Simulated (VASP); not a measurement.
Input of a VASP 6.6.1 run:

INCAR

```
ALGO = Normal ; EDIFF = 1E-7
ENCUT = 520 ; GGA = PE
ISIF = 2 ; ISMEAR = 0
LASPH = T ; LCHARG = F
LREAL = F ; LWAVE = F
NBANDS = 26 ; NELM = 100
PREC = Accurate ; SIGMA = 0.02
```

File KPOINTS:

```
k-points
0
Gamma
  12 12 4
```

POSCAR

```
Be2ZnSe3
1.0
    3.7899660610      0.0000000000      0.0000000000
   -1.8949830305      3.2822068883      0.0000000000
    0.0000000000      0.0000000000      9.3406562903
Be Zn Se
2 1 3
Direct
    0.0000000000      0.0000000000      0.0084443586
    0.6666666667      0.3333333333      0.3242366221
    0.3333333333      0.6666666667      0.6631088790
    0.0000000000      0.0000000000      0.7700450229
    0.3333333333      0.6666666667      0.3998319880
    0.6666666667      0.3333333333      0.0843331293
```

Potentials or basis: VASP PAW PBE potentials, release 64 (Be, Zn, Se).

Run with:

```sh
$ cat potpaw_PBE.64/Be/POTCAR potpaw_PBE.64/Zn/POTCAR potpaw_PBE.64/Se/POTCAR > POTCAR
$ mpirun -np 1 vasp_std > vasp.out
```

(1) What does it give for the largest force?

(2) Estimate the pressure.

(3) What does it give for the band gap on the k mesh?

## Answers

(1) 0.020 eV/Å.

(2) 0.2 GPa.

(3) 2.36 eV (least direct gap 2.52 eV).

Run time: the PBE single point behind this (6 atoms in its input) took 2.9 min on one MPI rank of AMD EPYC 7R13 (Zen 3). The host was shared, so the time is rough.
